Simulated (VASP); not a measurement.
# GaAs (scan) (R3m) in VASP: notebook

The runs below take GaAs (scan) through single point, with r2SCAN.

Everything below comes from runs of VASP 6.6.1. Logs are shortened: lines on timing, memory, paths and dates and some standing lists are left out, and cuts for length are marked.

**1. The cell of the first run**

It takes space group R3m (No. 160, trigonal). The conventional cell has a = 3.947 Å, b = 3.947 Å, c = 9.903 Å, α = 90.00°, β = 90.00°, γ = 120.00°. Within 3.2 Å of Ga (site symmetry 3m) lie 4 As at 2.43 to 2.45 Å. Within 3.2 Å of As (site symmetry 3m) lie 4 Ga at 2.43 to 2.45 Å.

**2. Single point, r2SCAN (strained cell)**

Input file POSCAR:

```
GaAs
1.0
    0.0453312491      2.8360362732      2.8360362732
    2.8360362732      0.0453312491      2.8360362732
    2.8360362732      2.8360362732      0.0453312491
Ga As
1 1
Direct
    0.0010721500      0.0010721500      0.0010721500
    0.2489278500      0.2489278500      0.2489278500
```

Input file INCAR.step1:

```
PREC     = Accurate       # precision mode
ENCUT    = 550            # plane-wave cutoff, eV
ISMEAR   = 0              # smearing method
SIGMA    = 0.02           # smearing width, eV
LREAL    = False          # projectors in reciprocal space
LASPH    = True           # aspherical terms in the spheres
NELM     = 120            # most SCF steps
NBANDS   = 16             # bands
GGA      = PE             # functional
ALGO     = Normal         # electronic algorithm
EDIFF    = 1E-5           # SCF threshold, eV
LWAVE    = True           # write WAVECAR
LCHARG   = False          # write CHGCAR
GGA_COMPAT= False
```

Input file INCAR.step2:

```
PREC     = Accurate       # precision mode
ENCUT    = 550            # plane-wave cutoff, eV
EDIFF    = 1E-6           # SCF threshold, eV
ISMEAR   = 0              # smearing method
SIGMA    = 0.02           # smearing width, eV
LREAL    = False          # projectors in reciprocal space
LASPH    = True           # aspherical terms in the spheres
NELM     = 120            # most SCF steps
ALGO     = Normal         # electronic algorithm
ISIF     = 2              # what is computed and relaxed
LWAVE    = False          # write WAVECAR
LCHARG   = False          # write CHGCAR
METAGGA  = R2SCAN         # meta-GGA
LMIXTAU  = True         
NBANDS   = 16             # bands
ISTART   = 1            
GGA_COMPAT= False
```

Input file KPOINTS:

```
Automatic mesh
0
Gamma
  9 9 9
```

Potentials or basis: VASP PAW PBE potentials, release 64 (Ga_d, As).

On the command line:

```console
> cat potpaw_PBE.64/Ga_d/POTCAR potpaw_PBE.64/As/POTCAR > POTCAR
> cp INCAR.step1 INCAR
> mpirun -np 1 vasp_std > vasp.out
> cp INCAR.step2 INCAR
> mpirun -np 1 vasp_std > vasp.out
```

OUTCAR:

```text
PREC = Accurate
   ENCUT = 550
   EDIFF = 1E-6
   ISMEAR = 0
   LREAL = False
   LASPH = True
   NELM = 120
   ISIF = 2
   METAGGA = R2SCAN
   ISTART = 1

 ion  position               nearest neighbor table
   1  0.001  0.001  0.001-   2 2.43   2 2.43   2 2.43   2 2.45
   2  0.249  0.249  0.249-   1 2.43   1 2.43   1 2.43   1 2.45

  LATTYP: Found a trigonal (rhomboedric) cell.
 ALAT       =     4.0110171289
 COS(alpha) =     0.5159181103

  Lattice vectors:

 A1 = (   0.0453312491,   2.8360362732,   2.8360362732)
 A2 = (   2.8360362732,   0.0453312491,   2.8360362732)
 A3 = (   2.8360362732,   2.8360362732,   0.0453312491)

Analysis of symmetry for initial positions (statically):
=====================================================================
 Subroutine PRICEL returns:
 Original cell was already a primitive cell.

 Routine SETGRP: Setting up the symmetry group for a
 trigonal (rhombohedral) supercell.

 Subroutine GETGRP returns: Found  6 space group operations
 (whereof  6 operations were pure point group operations)
 out of a pool of 12 trial point group operations.

The static configuration has the point symmetry C_3v.

Analysis of symmetry for dynamics (positions and initial velocities):
=====================================================================
 Subroutine PRICEL returns:
 Original cell was already a primitive cell.

 Routine SETGRP: Setting up the symmetry group for a
 trigonal (rhombohedral) supercell.

 Subroutine GETGRP returns: Found  6 space group operations
 (whereof  6 operations were pure point group operations)
 out of a pool of 12 trial point group operations.

The dynamic configuration has the point symmetry C_3v.

 Subroutine INISYM returns: Found  6 space group operations
 (whereof  6 operations are pure point group operations),
 and found     1 'primitive' translations

----------------------------------------------------------------------------------------

                                     Primitive cell

  volume of cell :      44.5273

  direct lattice vectors                    reciprocal lattice vectors
     0.045331249  2.836036273  2.836036273    -0.180586739  0.177745650  0.177745650
     2.836036273  0.045331249  2.836036273     0.177745650 -0.180586739  0.177745650
     2.836036273  2.836036273  0.045331249     0.177745650  0.177745650 -0.180586739

  length of vectors
     4.011017129  4.011017129  4.011017129     0.309513494  0.309513494  0.309513494

  position of ions in fractional coordinates (direct lattice)
     0.001072150  0.001072150  0.001072150
     0.248927850  0.248927850  0.248927850

  ion indices of the primitive-cell ions
   primitive index   ion index
                 1           1
                 2           2

----------------------------------------------------------------------------------------

 KPOINTS: Automatic mesh

Automatic generation of k-mesh.
 Grid dimensions read from file:
 generate k-points for:    9    9    9

 Generating k-lattice:

  Cartesian coordinates                     Fractional coordinates (reciprocal lattice)
    -0.020065193  0.019749517  0.019749517     0.111111111  0.000000000 -0.000000000
     0.019749517 -0.020065193  0.019749517     0.000000000  0.111111111 -0.000000000
     0.019749517  0.019749517 -0.020065193     0.000000000  0.000000000  0.111111111

  Length of vectors
     0.034390388  0.034390388  0.034390388

  Shift w.r.t. Gamma in fractional coordinates (k-lattice)
     0.000000000  0.000000000  0.000000000

 Subroutine IBZKPT returns following result:
 ===========================================

 Found     85 irreducible k-points:

 Following reciprocal coordinates:
            Coordinates               Weight
  0.000000  0.000000  0.000000      1.000000
  0.111111  0.000000 -0.000000      6.000000
  0.222222  0.000000 -0.000000      6.000000
  0.333333  0.000000 -0.000000      6.000000
  0.444444  0.000000 -0.000000      6.000000
  0.111111  0.111111 -0.000000      6.000000
[... 16 lines left out ...]
 -0.333333  0.333333  0.000000      6.000000
  0.444444  0.444444 -0.000000      6.000000
 [... further k-points ...]
   k-points           NKPTS =     85   k-points in BZ     NKDIM =     85   number of bands    NBANDS=     16
   number of dos      NEDOS =    301   number of ions     NIONS =      2
   total plane-waves  NPLWV =  32768
   dimension x,y,z NGX =    32 NGY =   32 NGZ =   32
   dimension x,y,z NGXF=    64 NGYF=   64 NGZF=   64
   ions per type =               1   1
   NGX,Y,Z   is equivalent  to a cutoff of  13.26, 13.26, 13.26 a.u.
   NGXF,Y,Z  is equivalent  to a cutoff of  26.53, 26.53, 26.53 a.u.
 SYSTEM =  unknown system
   PREC   = accura    normal or accurate (medium, high low for compatibility)
   ISTART =      1    job   : 0-new  1-cont  2-samecut
   ICHARG =      0    charge: 1-file 2-atom 10-const
   ISPIN  =      1    spin polarized calculation?
   LNONCOLLINEAR =      F non collinear calculations
   LSORBIT =      F    spin-orbit coupling
   LASPH  =      T    aspherical Exc in radial PAW
   ENCUT  =  550.0 eV  40.42 Ry    6.36 a.u.   7.67  7.67  7.67*2*pi/ulx,y,z
   NELM   =    120;   NELMIN=  2; NELMDL=  0     # of ELM steps
   EDIFF  = 0.1E-05   stopping-criterion for ELM
   LREAL  =      F    real-space projection
   EDIFFG = 0.1E-04   stopping-criterion for IOM
   NSW    =      0    number of steps for IOM
   IBRION =     -1    ionic relax: 0-MD 1-quasi-New 2-CG
   NFREE  =      0    steps in history (QN), initial steepest desc. (CG)
   ISIF   =      2    stress and relaxation
   ISYM   =      2    0-nonsym 1-usesym 2-fastsym
   POTIM  = 0.5000    time-step for ionic-motion
   TEBEG  =    0.0;   TEEND  =   0.0 temperature during run
   PSTRESS=    0.0 pullay stress
   NELECT =      18.0000    total number of electrons
   NUPDOWN=      -1.0000    fix difference up-down
   EMIN   =  10.00;   EMAX   =-10.00  energy-range for DOS
   EFERMI =   0.00;   METHOD = LEGACY
   ISMEAR =     0;   SIGMA  =   0.02  broadening in eV -4-tet -1-fermi 0-gaus
   EFERMI_NEDOS =   21; number of points for ismear=-14 and -15
   IALGO  =     38    algorithm
   IMIX   =      4    mixing-type and parameters
     AMIX     =   0.40;   BMIX     =  1.00
     AMIX_MAG =   1.60;   BMIX_MAG =  1.00
  volume/ion in A,a.u.               =      22.26       150.24
  Fermi-wavevector in a.u.,A,eV,Ry     =   1.210478  2.287471 19.936018  1.465256
  Thomas-Fermi vector in A             =   2.346023
   LORBIT       =      0    0 simple, 1 ext, 2 COOP (PROOUT), +10 PAW based schemes
   METAGGA = R2SCAN    functional components
   LHFCALC =     F    Hartree Fock is set to
   AEXX    =    0.0000 exact exchange contribution
   IVDW    =     0    specifies the selected vdW correction
   LEPSILON=     F    determine dielectric tensor
   LRPA    =     F    only Hartree local field effects (RPA)
 non-spin polarized calculation
 Gauss-broadening in eV      SIGMA  =   0.02
  energy-cutoff  :      550.00
  volume of cell :       44.53
 maximum number of plane-waves:      1321
   NGX = 15   NGY = 15   NGZ = 15

 number of electron      18.0000003 magnetization

 Free energy of the ion-electron system (eV)
  ---------------------------------------------------
  ext. energy  EPLUGINS =         0.00000000
  ---------------------------------------------------
  free energy    TOTEN  =       -27.04312591 eV

  energy without entropy =      -27.04312591  energy(sigma->0) =      -27.04312591

 E-fermi :   4.0726     XC(G=0): -10.3259

 val. band max:        3.8864424021   @ k =   0.0000   0.0000   0.0000
 cond. band min:       4.9083836292   @ k =   0.0000   0.0000   0.0000
 fundamental gap:      1.0219412271
 Fermi energy:         4.0725524577

 k-point     1 :       0.0000    0.0000    0.0000
  band No.  band energies     occupation
      1     -11.4442      2.00000
      2     -11.4442      2.00000
      3     -11.4431      2.00000
      4     -11.3499      2.00000
      5     -11.3499      2.00000
      6      -9.5015      2.00000
[... 8 lines left out ...]
     15      14.4879      0.00000
     16      14.4879      0.00000

 k-point     2 :       0.1111    0.0000   -0.0000
  band No.  band energies     occupation
      1     -11.4579      2.00000
      2     -11.4409      2.00000
      3     -11.4398      2.00000
      4     -11.3502      2.00000
      5     -11.3499      2.00000
      6      -9.3431      2.00000
[... 8 lines left out ...]
     15      13.6749      0.00000
     16      13.7662      0.00000

 k-point     3 :       0.2222    0.0000   -0.0000
  band No.  band energies     occupation
      1     -11.4891      2.00000
      2     -11.4332      2.00000
      3     -11.4320      2.00000
      4     -11.3503      2.00000
      5     -11.3492      2.00000
      6      -8.8942      2.00000
[... 8 lines left out ...]
     15      13.4196      0.00000
     16      13.5510      0.00000

 k-point     4 :       0.3333    0.0000   -0.0000
  band No.  band energies     occupation
      1     -11.5200      2.00000
      2     -11.4260      2.00000
      3     -11.4245      2.00000
      4     -11.3491      2.00000
      5     -11.3470      2.00000
      6      -8.2479      2.00000
[... 8 lines left out ...]
     15      13.9418      0.00000
     16      14.2708      0.00000

 k-point     5 :       0.4444    0.0000   -0.0000
  band No.  band energies     occupation
      1     -11.5382      2.00000
      2     -11.4222      2.00000
      3     -11.4206      2.00000
      4     -11.3473      2.00000
      5     -11.3445      2.00000
      6      -7.6666      2.00000
[... 8 lines left out ...]
     15      15.6347      0.00000
     16      16.0498      0.00000

 k-point     6 :       0.1111    0.1111   -0.0000
  band No.  band energies     occupation
      1     -11.4646      2.00000
      2     -11.4381      2.00000
      3     -11.4370      2.00000
      4     -11.3524      2.00000
      5     -11.3482      2.00000
      6      -9.2935      2.00000
[... 8 lines left out ...]
     15      13.2284      0.00000
     16      14.6974      0.00000
[... 267 lines left out ...]
 k-point    21 :       0.4444    0.3333   -0.0000
  band No.  band energies     occupation
      1     -11.5590      2.00000
      2     -11.4002      2.00000
      3     -11.3950      2.00000
      4     -11.3717      2.00000
      5     -11.3382      2.00000
      6      -7.3101      2.00000
[... 8 lines left out ...]
     15      17.1382      0.00000
     16      17.6319      0.00000

 k-point    22 :      -0.4444    0.3333    0.0000
  band No.  band energies     occupation
      1     -11.5609      2.00000
      2     -11.4038      2.00000
      3     -11.3945      2.00000
      4     -11.3666      2.00000
      5     -11.3412      2.00000
      6      -6.9149      2.00000
[... 8 lines left out ...]
     15      15.7335      0.00000
     16      18.3532      0.00000

 k-point    23 :      -0.3333    0.3333    0.0000
  band No.  band energies     occupation
      1     -11.5546      2.00000
      2     -11.4100      2.00000
      3     -11.3999      2.00000
      4     -11.3584      2.00000
      5     -11.3466      2.00000
      6      -6.9789      2.00000
[... 8 lines left out ...]
     15      14.0039      0.00000
     16      19.0344      0.00000

 k-point    24 :       0.4444    0.4444   -0.0000
  band No.  band energies     occupation
      1     -11.5694      2.00000
      2     -11.3917      2.00000
      3     -11.3885      2.00000
      4     -11.3775      2.00000
      5     -11.3357      2.00000
      6      -6.9679      2.00000
[... 8 lines left out ...]
     15      17.5731      0.00000
     16      18.1551      0.00000

 [... further k-points ...]

------------------------ aborting loop because EDIFF is reached ----------------------------------------

  FORCE on cell =-STRESS in cart. coord.  units (eV):
  Direction    XX          YY          ZZ          XY          YZ          ZX
  --------------------------------------------------------------------------------------
  -------------------------------------------------------------------------------------
  Total        0.4841951      0.4841951      0.4841951     -0.2821391     -0.2821391     -0.2821391
  in kB       17.4222485     17.4222485     17.4222485    -10.1518948    -10.1518948    -10.1518948
  external PRESSURE =      17.4222485 kB  Pullay stress =       0.0000000 kB

 VOLUME and BASIS-vectors are now :
 -----------------------------------------------------------------------------
  energy-cutoff  :      550.00
  volume of cell :       44.53
      direct lattice vectors                 reciprocal lattice vectors
     0.045331249  2.836036273  2.836036273    -0.180586739  0.177745650  0.177745650
     2.836036273  0.045331249  2.836036273     0.177745650 -0.180586739  0.177745650
     2.836036273  2.836036273  0.045331249     0.177745650  0.177745650 -0.180586739

 POSITION                                       TOTAL-FORCE (eV/Angst)
 -----------------------------------------------------------------------------------
      0.00613      0.00613      0.00613         0.000087      0.000087      0.000087
      1.42322      1.42322      1.42322        -0.000087     -0.000087     -0.000087
 -----------------------------------------------------------------------------------
    total drift:                               -0.000798     -0.000798     -0.000798

  FREE ENERGIE OF THE ION-ELECTRON SYSTEM (eV)
  ---------------------------------------------------
  free  energy   TOTEN  =       -27.0431259108 eV

  energy  without entropy=      -27.0431259108  energy(sigma->0) =      -27.04312591
```

Wall time 5.6 min (1 thread of AMD EPYC 7R13, shared host); peak memory 0.2 GiB.

What came out:

```
Free energy            : -27.0431 eV
Pressure               : 1.7 GPa
Band gap on the k mesh : 1.02 eV, direct
```

Caveat: the cell differs from its parent crystal (strained cell); the PAW data sets were made with another functional, which shifts forces and pressure a little. A k mesh can miss the band edges.

**3. Single point, r2SCAN (strained cell)**

Input file POSCAR:

```
GaAs
1.0
    0.0403832719      2.8310882960      2.8310882960
    2.8310882960      0.0403832719      2.8310882960
    2.8310882960      2.8310882960      0.0403832719
Ga As
1 1
Direct
    0.0009681766      0.0009681766      0.0009681766
    0.2490318234      0.2490318234      0.2490318234
```

Input file INCAR.step1:

```
PREC = Accurate ; ENCUT = 550
ISMEAR = 0 ; SIGMA = 0.02
LREAL = F ; LASPH = T
NELM = 120 ; NBANDS = 16
GGA = PE ; ALGO = Normal
EDIFF = 1E-5 ; LWAVE = T
LCHARG = F ; GGA_COMPAT = F
```

Input file INCAR.step2:

```
PREC = Accurate ; ENCUT = 550
EDIFF = 1E-6 ; ISMEAR = 0
SIGMA = 0.02 ; LREAL = F
LASPH = T ; NELM = 120
ALGO = Normal ; ISIF = 2
LWAVE = F ; LCHARG = F
METAGGA = R2SCAN ; LMIXTAU = T
NBANDS = 16 ; ISTART = 1
GGA_COMPAT = F
```

KPOINTS is that of step 2.

Potentials or basis: VASP PAW PBE potentials, release 64 (Ga_d, As).

On the command line:

```console
> cat potpaw_PBE.64/Ga_d/POTCAR potpaw_PBE.64/As/POTCAR > POTCAR
> cp INCAR.step1 INCAR
> mpirun -np 1 vasp_std > vasp.out
> cp INCAR.step2 INCAR
> mpirun -np 1 vasp_std > vasp.out
```

It took 6.5 min on 1 thread of AMD EPYC 7R13, shared host; peak memory 0.2 GiB.

Results (log left out):

- Free energy: -27.0432 eV
- Pressure: 2.0 GPa
- Band gap on the k mesh: 1.05 eV, direct

Stress tensor (GPa, compression positive):
```
 1.95 -0.91 -0.91
-0.91  1.95 -0.91
-0.91 -0.91  1.95
```

Levels at points of the mesh, in eV from the valence-band top:
```
           k point  band 5  band 6  band 7  band 8  band 9  band 10  band 11  band 12  band 13  band 14
(0.00, 0.00, 0.00)  -15.23  -13.40   -0.19    0.00    0.00     1.05     3.85     4.06     4.06     8.26
```

Caveat: the cell differs from its parent crystal (strained cell); the PAW data sets were made with another functional, which shifts forces and pressure a little.

(Part 1 of 2 ends here.)
